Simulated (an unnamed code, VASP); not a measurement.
One calculation of Ti, two programs

```
Ti
1.0
     0.00000   -2.05515   -2.05515
    -2.05515    0.00000   -2.05515
     2.05515    2.05515   -4.11030
Ti
2
Direct
  0.50000 0.50000 0.50000
  0.00000 0.00000 0.00000
```

Alike in both runs: task single point; functional r2SCAN; k mesh 24 × 24 × 24; occupations gaussian, width 0.15 eV; no spin polarisation.

|  | VASP | unnamed code |
| --- | --- | --- |
| version | VASP 6.6.1 | unnamed code |
| potentials or method | VASP PAW PBE potentials, release 64 (Ti_sv) | scalar-relativistic, plane waves, PAW |
| plane-wave cutoff (eV) | 520 | 500 |
| valence electrons in the cell | 24 | 24 |

The unnamed code gave:

| Property | Result |
| --- | --- |
| gap on the k mesh at the Fermi level (eV) | none |
| pressure (GPa) | 0.0 |

Question: Which values does VASP return?

Answer: gap on the k mesh at the Fermi level (eV): none; pressure (GPa): 0.4.

VASP's potentials were made for PBE, not for r2SCAN. A gap of «none» marks a metal or a gap that the smearing closes.

Cost of the runs:

- unnamed code: 21 s of wall time on 2 threads of an Intel Xeon 6975P-C (Granite Rapids), started by `dft run input.yaml --threads 2 --pin off --max-ram 5120MiB --backend cpu --events-out ev --progress --plain --runs-dir out`.

Each run was timed once on a shared host, so it is rough. A run may also have computed things that aren't shown. The unnamed code was a development build.
